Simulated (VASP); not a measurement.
Wanted: the native input for a VASP 6.6.1 run.

- Task: single point
- Functional: r2SCAN
- Potentials or basis: VASP PAW PBE potentials, release 64 (Cu, I)
- Cutoff: 520 eV
- k mesh: 2 × 2 × 2
- Occupations: fermi-dirac, width 0.026 eV
- Spin: no spin polarisation
- Dipole correction: no
- Further INCAR settings: LREAL = Auto; ALGO = Normal; EDIFF = 1e-07; NBANDS = 86

The system is CuI.

```
Cu I
1.0
     0.00000    5.71689    5.71689
     5.71689    0.00000    5.71689
     5.71689    5.71689    0.00000
Cu I
8 8
Direct
  0.00125 0.00291 0.99474
  0.00026 0.99969 0.49620
  0.00174 0.49555 0.00049
  0.00175 0.49956 0.49767
  0.49635 0.99818 0.00029
  0.50403 0.99754 0.49922
  0.50180 0.50221 0.00071
  0.50288 0.50045 0.50215
  0.24914 0.24931 0.25208
  0.24938 0.24970 0.74873
  0.25252 0.74882 0.25125
  0.24833 0.75201 0.75015
  0.74957 0.25322 0.24812
  0.74808 0.25063 0.75040
  0.75165 0.74660 0.25302
  0.74924 0.74877 0.74980
```

One way to write it, as run:

POSCAR

```
CuI
1.0
    0.0000000000      5.7168940000      5.7168940000
    5.7168940000      0.0000000000      5.7168940000
    5.7168940000      5.7168940000      0.0000000000
Cu I
8 8
Direct
    0.0012484052      0.0029125955     -0.0052608987
    0.0002615056     -0.0003089090      0.4961993348
    0.0017429045      0.4955482820      0.0004890768
    0.0017476273      0.4995632244      0.4976669149
    0.4963544890     -0.0018200442      0.0002894929
    0.5040253501     -0.0024603395      0.4992213429
    0.5018038641      0.5022147516      0.0007128871
    0.5028750752      0.5004547049      0.5021507308
    0.2491415793      0.2493096776      0.2520756901
    0.2493756225      0.2497049972      0.7487338404
    0.2525198998      0.7488222626      0.2512459563
    0.2483338855      0.7520126313      0.7501546294
    0.7495652359      0.2532159946      0.2481198707
    0.7480775400      0.2506348727      0.7503961067
    0.7516512463      0.7466018261      0.2530213959
    0.7492404967      0.7487739846      0.7497981421
```

INCAR.step1

```
ALGO = Normal ; EDIFF = 1E-4
ENCUT = 520 ; GGA = PE
ISMEAR = -1 ; LASPH = T
LCHARG = F ; LREAL = Auto
LWAVE = T ; NBANDS = 86
NELM = 100 ; PREC = Accurate
SIGMA = 0.026
```

INCAR.step2

```
ALGO = Normal ; EDIFF = 1E-7
ENCUT = 520 ; ISIF = 2
ISMEAR = -1 ; ISTART = 1
LASPH = T ; LCHARG = F
LMIXTAU = T ; LREAL = Auto
LWAVE = F ; METAGGA = R2SCAN
NBANDS = 86 ; NELM = 100
PREC = Accurate ; SIGMA = 0.026
```

KPOINTS

```
k-points
0
Gamma
  2 2 2
```

Potentials or basis: VASP PAW PBE potentials, release 64 (Cu, I).

The run is started by

```bash
$ cat potpaw_PBE.64/Cu/POTCAR potpaw_PBE.64/I/POTCAR > POTCAR
$ cp INCAR.step1 INCAR
$ mpirun -np 1 vasp_std > vasp.out
$ cp INCAR.step2 INCAR
$ mpirun -np 1 vasp_std > vasp.out
```

It gave:

* Pressure: 0.0 GPa
* Largest force: 0.158 eV/Å
* Band gap on the k mesh: zero (filled and empty bands touch)

Caveat: the k points lie up to 0.48 Å⁻¹ apart; the atoms stand as in a frame of molecular dynamics; the structure was generated, so it needn't be the stable form of CuI; semilocal functionals underestimate gaps, and a narrow one can read as zero; the PAW data sets were made with another functional, which shifts forces and pressure a little; spin-orbit coupling is left out, which moves the levels of the heavy elements.

It took 81 min on 1 thread of Intel Xeon 8259CL, on a shared host, peak memory 0.65 GiB.
